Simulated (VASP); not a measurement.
# AlW16 (a cell with a defect) in VASP: single point with PBE

Aim: the single point of AlW16 (a cell with a defect) with PBE.

All numbers are computed with VASP 6.6.1; they aren't measurements. Logs are shortened: lines on timing, memory, paths and dates and some standing lists are left out, and cuts for length are marked.

## Step 1: The cell of the first run

The cell holds a defect, 17 atoms: a = 6.320 Å, b = 6.320 Å, c = 6.320 Å, α = 90.00°, β = 90.00°, γ = 90.00°.

## Step 2: Single point, PBE

File INCAR:

```
SYSTEM = AlW16
PREC     = Accurate       ! precision mode
ENCUT    = 520            ! plane-wave cutoff, eV
EDIFF    = 1E-6           ! SCF threshold, eV
ISMEAR   = 0              ! smearing method
SIGMA    = 0.15           ! smearing width, eV
LREAL    = Auto         
LASPH    = .True.         ! aspherical terms in the spheres
NELM     = 80             ! most SCF steps
ALGO     = Normal         ! electronic algorithm
ISIF     = 2              ! what is computed and relaxed
LWAVE    = .False.        ! write WAVECAR
LCHARG   = .True.         ! write CHGCAR
GGA      = PE             ! functional
LELF     = .True.         ! ELF
LVHAR    = .True.       
NBANDS   = 128            ! bands
```

File KPOINTS:

```
regular mesh
0
Gamma
  3 3 3
  0 0 0
```

File POSCAR:

```
AlW16
1.0
    6.3200000000      0.0000000000      0.0000000000
    0.0000000000      6.3200000000      0.0000000000
    0.0000000000      0.0000000000      6.3200000000
W Al
16 1
Direct
    0.0011113650     -0.0024730805     -0.0077888290
    0.4985891795     -0.0090696181     -0.0054369572
   -0.0508085858      0.4417986227     -0.0484715790
   -0.0037618835      0.0053384153      0.4965164068
    0.2532498917      0.2539166154      0.2418410991
    0.5055058874      0.4933766911     -0.0078455962
    0.5303516160      0.0226692266      0.5127896436
    0.7498742948      0.2421300047      0.2445537319
    0.0051566966      0.4975313683      0.4816024908
    0.3128995333      0.8055030530      0.3341967572
    0.2542176376      0.2461139048      0.7414637838
    0.5128887854      0.4885959155      0.4964372666
    0.7616361855      0.7455856039      0.2418378645
    0.7443543880      0.2366562462      0.7351337960
    0.2551383616      0.7475116716      0.7292119330
    0.7536642660      0.7466345251      0.7412970628
    0.1647070810      0.6563930345      0.0825066252
```

Potentials or basis: VASP PAW PBE potentials, release 64 (W_sv, Al).

Started as:

```bash
> cat potpaw_PBE.64/W_sv/POTCAR potpaw_PBE.64/Al/POTCAR > POTCAR
> mpirun -np 1 vasp_std > vasp.out
```

OUTCAR:

```text
SYSTEM = AlW16
   PREC = Accurate
   ENCUT = 520
   EDIFF = 1E-6
   ISMEAR = 0
   LREAL = Auto
   LASPH = .True.
   NELM = 80
   ISIF = 2
   GGA = PE

 ion  position               nearest neighbor table
   1  0.001  0.998  0.992-  17 2.46  13 2.70   8 2.73  16 2.73  11 2.75  14 2.75   5 2.77  15 2.80
                             3 2.84   4 3.13   2 3.14  10 3.17   2 3.18   4 3.19
   2  0.499  0.991  0.995-  10 2.71  14 2.74   8 2.75  16 2.75  11 2.75  15 2.75   5 2.76  13 2.76
                            17 3.04   7 3.06   1 3.14   6 3.14   6 3.18   1 3.18   7 3.29
   3  0.949  0.442  0.952-  17 2.09  14 2.29   8 2.57  16 2.65  11 2.65   6 2.83   1 2.84  13 2.91
                             5 2.91   9 3.01  15 3.07   9 3.39
   4  0.996  0.005  0.497-  10 2.58  14 2.64   8 2.68  11 2.71  16 2.72  13 2.74  15 2.74   5 2.77
                             7 2.95   9 3.11   1 3.13   1 3.19   9 3.21   7 3.38
   5  0.253  0.254  0.242-   9 2.67   6 2.71  12 2.74   2 2.76   1 2.77   4 2.77  17 2.79   7 2.85
                             3 2.91  10 2.92   8 3.14  11 3.16  11 3.16   8 3.18
   6  0.506  0.493  0.992-  17 2.45   5 2.71   8 2.73  11 2.73  16 2.75  14 2.75  13 2.77  15 2.80
                             3 2.83  12 3.13   2 3.14  10 3.17   2 3.18  12 3.19
   7  0.530  0.023  0.513-  10 2.25  14 2.37   8 2.59  16 2.67  11 2.67  15 2.81   5 2.85  13 2.85
                             4 2.95  12 2.95   2 3.06   2 3.29  12 3.38   4 3.38
   8  0.750  0.242  0.245-   3 2.57   7 2.59   4 2.68  12 2.68   6 2.73   9 2.73   1 2.73   2 2.75
                            14 3.10  13 3.14   5 3.14   5 3.18  13 3.18  14 3.22
   9  0.005  0.498  0.482-  13 2.67   5 2.67  15 2.73   8 2.73  16 2.77  11 2.77  14 2.83  17 2.90
                            10 2.91   3 3.01   4 3.11  12 3.11  12 3.21   4 3.21   3 3.39
  10  0.313  0.806  0.334-  17 2.07   7 2.25  15 2.55   4 2.58  12 2.58   2 2.71   9 2.91   5 2.92
                            13 2.92   1 3.17   6 3.17
  11  0.254  0.246  0.741-   3 2.65   7 2.67   4 2.71  12 2.72   6 2.73   1 2.75   2 2.75   9 2.77
                            14 3.10  15 3.15   5 3.16   5 3.16  15 3.17  14 3.22  17 3.42
  12  0.513  0.489  0.496-  10 2.58  14 2.64   8 2.68  16 2.71  11 2.72   5 2.74  15 2.74  13 2.77
                             7 2.95   9 3.11   6 3.13   6 3.19   9 3.21   7 3.38
  13  0.762  0.746  0.242-   9 2.67   1 2.70   4 2.74   2 2.76   6 2.77  12 2.77  17 2.80   7 2.85
                             3 2.91  10 2.92   8 3.14  16 3.16  16 3.16   8 3.18
  14  0.744  0.237  0.735-   3 2.29   7 2.37   4 2.64  12 2.64   2 2.74   6 2.75   1 2.75   9 2.83
                            16 3.10  11 3.10   8 3.10   8 3.22  11 3.22  16 3.22
  15  0.255  0.748  0.729-  17 2.38  10 2.55   9 2.73   4 2.74  12 2.74   2 2.75   1 2.80   6 2.80
                             7 2.81   3 3.07  16 3.15  11 3.15  11 3.17  16 3.17
  16  0.754  0.747  0.741-   3 2.65   7 2.67  12 2.71   4 2.72   1 2.73   6 2.75   2 2.75   9 2.77
                            14 3.10  15 3.15  13 3.16  13 3.16  15 3.17  14 3.22  17 3.42
  17  0.165  0.656  0.083-  10 2.07   3 2.09  15 2.38   6 2.45   1 2.46   5 2.79  13 2.80   9 2.90
                             2 3.04  11 3.42  16 3.42

  LATTYP: Found a simple cubic cell.
 ALAT       =     6.3200000000

  Lattice vectors:

 A1 = (   6.3200000000,   0.0000000000,   0.0000000000)
 A2 = (   0.0000000000,   6.3200000000,   0.0000000000)
 A3 = (   0.0000000000,   0.0000000000,   6.3200000000)

Analysis of symmetry for initial positions (statically):
=====================================================================
 Subroutine PRICEL returns:
 Original cell was already a primitive cell.

 Routine SETGRP: Setting up the symmetry group for a
 simple cubic supercell.

 Subroutine GETGRP returns: Found  1 space group operations
 (whereof  1 operations were pure point group operations)
 out of a pool of 48 trial point group operations.

The static configuration has the point symmetry C_1 .

Analysis of symmetry for dynamics (positions and initial velocities):
=====================================================================
 Subroutine PRICEL returns:
 Original cell was already a primitive cell.

 Routine SETGRP: Setting up the symmetry group for a
 simple cubic supercell.

 Subroutine GETGRP returns: Found  1 space group operations
 (whereof  1 operations were pure point group operations)
 out of a pool of 48 trial point group operations.

The dynamic configuration has the point symmetry C_1 .

 Subroutine INISYM returns: Found  1 space group operations
 (whereof  1 operations are pure point group operations),
 and found     1 'primitive' translations

----------------------------------------------------------------------------------------

                                     Primitive cell

  volume of cell :     252.4360

  direct lattice vectors                    reciprocal lattice vectors
     6.320000000  0.000000000  0.000000000     0.158227848  0.000000000  0.000000000
     0.000000000  6.320000000  0.000000000     0.000000000  0.158227848  0.000000000
     0.000000000  0.000000000  6.320000000     0.000000000  0.000000000  0.158227848

  length of vectors
     6.320000000  6.320000000  6.320000000     0.158227848  0.158227848  0.158227848

  position of ions in fractional coordinates (direct lattice)
     0.001111365  0.997526919  0.992211171
     0.498589180  0.990930382  0.994563043
     0.949191414  0.441798623  0.951528421
     0.996238117  0.005338415  0.496516407
     0.253249892  0.253916615  0.241841099
     0.505505887  0.493376691  0.992154404
[... 9 lines left out ...]
     0.753664266  0.746634525  0.741297063
     0.164707081  0.656393034  0.082506625

  ion indices of the primitive-cell ions
   primitive index   ion index
                 1           1
                 2           2
                 3           3
                 4           4
                 5           5
                 6           6
[... 9 lines left out ...]
                16          16
                17          17

----------------------------------------------------------------------------------------

 KPOINTS: regular mesh

Automatic generation of k-mesh.
 Grid dimensions read from file:
 generate k-points for:    3    3    3

 Generating k-lattice:

  Cartesian coordinates                     Fractional coordinates (reciprocal lattice)
     0.052742616  0.000000000  0.000000000     0.333333333  0.000000000  0.000000000
     0.000000000  0.052742616  0.000000000     0.000000000  0.333333333  0.000000000
     0.000000000  0.000000000  0.052742616     0.000000000  0.000000000  0.333333333

  Length of vectors
     0.052742616  0.052742616  0.052742616

  Shift w.r.t. Gamma in fractional coordinates (k-lattice)
     0.000000000  0.000000000  0.000000000

 Subroutine IBZKPT returns following result:
 ===========================================

 Found     14 irreducible k-points:

 Following reciprocal coordinates:
            Coordinates               Weight
  0.000000  0.000000  0.000000      1.000000
  0.333333  0.000000  0.000000      2.000000
  0.000000  0.333333  0.000000      2.000000
  0.000000  0.000000  0.333333      2.000000
  0.333333  0.333333  0.000000      2.000000
  0.000000  0.333333  0.333333      2.000000
  0.333333  0.000000  0.333333      2.000000
 -0.333333  0.333333  0.000000      2.000000
 -0.333333  0.000000  0.333333      2.000000
  0.000000 -0.333333  0.333333      2.000000
  0.333333  0.333333  0.333333      2.000000
 -0.333333  0.333333  0.333333      2.000000
 -0.333333 -0.333333  0.333333      2.000000
  0.333333 -0.333333  0.333333      2.000000
   k-points           NKPTS =     14   k-points in BZ     NKDIM =     14   number of bands    NBANDS=    128
   number of dos      NEDOS =    301   number of ions     NIONS =     17
   total plane-waves  NPLWV = 110592
   dimension x,y,z NGX =    48 NGY =   48 NGZ =   48
   dimension x,y,z NGXF=    96 NGYF=   96 NGZF=   96
   ions per type =              16   1
   NGX,Y,Z   is equivalent  to a cutoff of  12.63, 12.63, 12.63 a.u.
   NGXF,Y,Z  is equivalent  to a cutoff of  25.25, 25.25, 25.25 a.u.
 SYSTEM =  AlW16
   PREC   = accura    normal or accurate (medium, high low for compatibility)
   ISTART =      0    job   : 0-new  1-cont  2-samecut
   ICHARG =      2    charge: 1-file 2-atom 10-const
   ISPIN  =      1    spin polarized calculation?
   LNONCOLLINEAR =      F non collinear calculations
   LSORBIT =      F    spin-orbit coupling
   LASPH  =      T    aspherical Exc in radial PAW
   ENCUT  =  520.0 eV  38.22 Ry    6.18 a.u.  11.75 11.75 11.75*2*pi/ulx,y,z
   NELM   =     80;   NELMIN=  2; NELMDL= -5     # of ELM steps
   EDIFF  = 0.1E-05   stopping-criterion for ELM
   LREAL  =      T    real-space projection
   EDIFFG = 0.1E-04   stopping-criterion for IOM
   NSW    =      0    number of steps for IOM
   IBRION =     -1    ionic relax: 0-MD 1-quasi-New 2-CG
   NFREE  =      0    steps in history (QN), initial steepest desc. (CG)
   ISIF   =      2    stress and relaxation
   ISYM   =      2    0-nonsym 1-usesym 2-fastsym
   POTIM  = 0.5000    time-step for ionic-motion
   TEBEG  =    0.0;   TEEND  =   0.0 temperature during run
   PSTRESS=    0.0 pullay stress
   NELECT =     227.0000    total number of electrons
   NUPDOWN=      -1.0000    fix difference up-down
   EMIN   =  10.00;   EMAX   =-10.00  energy-range for DOS
   EFERMI =   0.00;   METHOD = LEGACY
   ISMEAR =     0;   SIGMA  =   0.15  broadening in eV -4-tet -1-fermi 0-gaus
   EFERMI_NEDOS =   21; number of points for ismear=-14 and -15
   IALGO  =     38    algorithm
   IMIX   =      4    mixing-type and parameters
     AMIX     =   0.40;   BMIX     =  1.00
     AMIX_MAG =   1.60;   BMIX_MAG =  1.00
  volume/ion in A,a.u.               =      14.85       100.21
  Fermi-wavevector in a.u.,A,eV,Ry     =   1.580155  2.986060 33.972251  2.496890
  Thomas-Fermi vector in A             =   2.680426
   LORBIT       =      0    0 simple, 1 ext, 2 COOP (PROOUT), +10 PAW based schemes
   GGA     = PE    functional components
   LHFCALC =     F    Hartree Fock is set to
   AEXX    =    0.0000 exact exchange contribution
   IVDW    =     0    specifies the selected vdW correction
   LEPSILON=     F    determine dielectric tensor
   LRPA    =     F    only Hartree local field effects (RPA)
 non-spin polarized calculation
 Gauss-broadening in eV      SIGMA  =   0.15
  energy-cutoff  :      520.00
  volume of cell :      252.44
 maximum number of plane-waves:      6859
   NGX = 23   NGY = 23   NGZ = 23

 number of electron     227.0000006 magnetization

 Free energy of the ion-electron system (eV)
  ---------------------------------------------------
  ext. energy  EPLUGINS =         0.00000000
  ---------------------------------------------------
  free energy    TOTEN  =      -199.68938094 eV

  energy without entropy =     -199.61194598  energy(sigma->0) =     -199.65066346

 E-fermi :  12.0956     XC(G=0): -13.7963

 val. band max:       12.0943010270   @ k =   0.0000   0.0000   0.3333
 cond. band min:      12.1182302630   @ k =   0.3333   0.0000   0.3333
 fundamental gap:      0.0239292360
 Fermi energy:        12.0956084117

 k-point     1 :       0.0000    0.0000    0.0000
  band No.  band energies     occupation
      1     -62.0207      2.00000
      2     -61.9432      2.00000
      3     -61.9320      2.00000
      4     -61.8755      2.00000
      5     -61.8645      2.00000
      6     -61.8506      2.00000
[... 1781 lines left out ...]
    124      13.9261      0.00000
    125      14.0036      0.00000
 [bands above 125 left out]

------------------------ aborting loop because EDIFF is reached ----------------------------------------

  FORCE on cell =-STRESS in cart. coord.  units (eV):
  Direction    XX          YY          ZZ          XY          YZ          ZX
  --------------------------------------------------------------------------------------
  -------------------------------------------------------------------------------------
  Total       54.7151415     54.6069400     59.0475392     14.6933518     17.1471419     17.1260063
  in kB      347.2696862    346.5829453    374.7668348     93.2567387    108.8306166    108.6964717
  external PRESSURE =     356.2064888 kB  Pullay stress =       0.0000000 kB

 VOLUME and BASIS-vectors are now :
 -----------------------------------------------------------------------------
  energy-cutoff  :      520.00
  volume of cell :      252.44
      direct lattice vectors                 reciprocal lattice vectors
     6.320000000  0.000000000  0.000000000     0.158227848  0.000000000  0.000000000
     0.000000000  6.320000000  0.000000000     0.000000000  0.158227848  0.000000000
     0.000000000  0.000000000  6.320000000     0.000000000  0.000000000  0.158227848

 POSITION                                       TOTAL-FORCE (eV/Angst)
 -----------------------------------------------------------------------------------
      0.00702      6.30437      6.27077         0.008848     -0.014033      0.001970
      3.15108      6.26268      6.28564         0.001208     -0.002384     -0.004074
      5.99889      2.79217      6.01366         0.143640      0.134792      0.127777
      6.29622      0.03374      3.13798        -0.007119      0.002987      0.002591
      1.60054      1.60475      1.52844        -0.001304      0.003594     -0.004774
      3.19480      3.11814      6.27042        -0.020132      0.008141      0.000211
[... 9 lines left out ...]
      4.76316      4.71873      4.68500         0.009459      0.002665      0.008252
      1.04095      4.14840      0.52144         0.013127      0.010540      0.009692
 -----------------------------------------------------------------------------------
    total drift:                                0.005201      0.000357      0.005766

  FREE ENERGIE OF THE ION-ELECTRON SYSTEM (eV)
  ---------------------------------------------------
  free  energy   TOTEN  =      -199.6893809353 eV

  energy  without entropy=     -199.6119459804  energy(sigma->0) =     -199.65066346
```

Run time: 27 min. Hardware: 1 thread of Intel Xeon 8259CL, shared host; peak memory 0.5 GiB.

What came out:

```yaml
Free_energy: -199.6894 eV
Pressure: 35.6 GPa
Largest_force: 0.323 eV/Å
Band_gap_on_the_k_mesh: zero (an odd number of electrons rules out a gap without spin polarisation)
```

Forces in eV/Å, atoms in the order of the input:
```
W    0.009 -0.014  0.002
W    0.001 -0.002 -0.004
W    0.144  0.135  0.128
W   -0.007  0.003  0.003
W   -0.001  0.004 -0.005
W   -0.020  0.008  0.000
W    0.104  0.111  0.086
W   -0.001  0.005 -0.002
W    0.000 -0.002  0.002
W   -0.177 -0.182 -0.200
W    0.004  0.005  0.000
W    0.003 -0.004 -0.001
W   -0.003 -0.003 -0.003
W   -0.064 -0.063 -0.060
W   -0.015 -0.013  0.035
W    0.009  0.003  0.008
Al   0.013  0.011  0.010
```

Stress tensor (GPa, compression positive):
```
34.73  9.33 10.87
 9.33 34.66 10.88
10.87 10.88 37.48
```

Caveat: spin-orbit coupling is left out, which moves the levels of the heavy elements.

The gap in the log of VASP goes by the Fermi energy; the results here count the filled bands.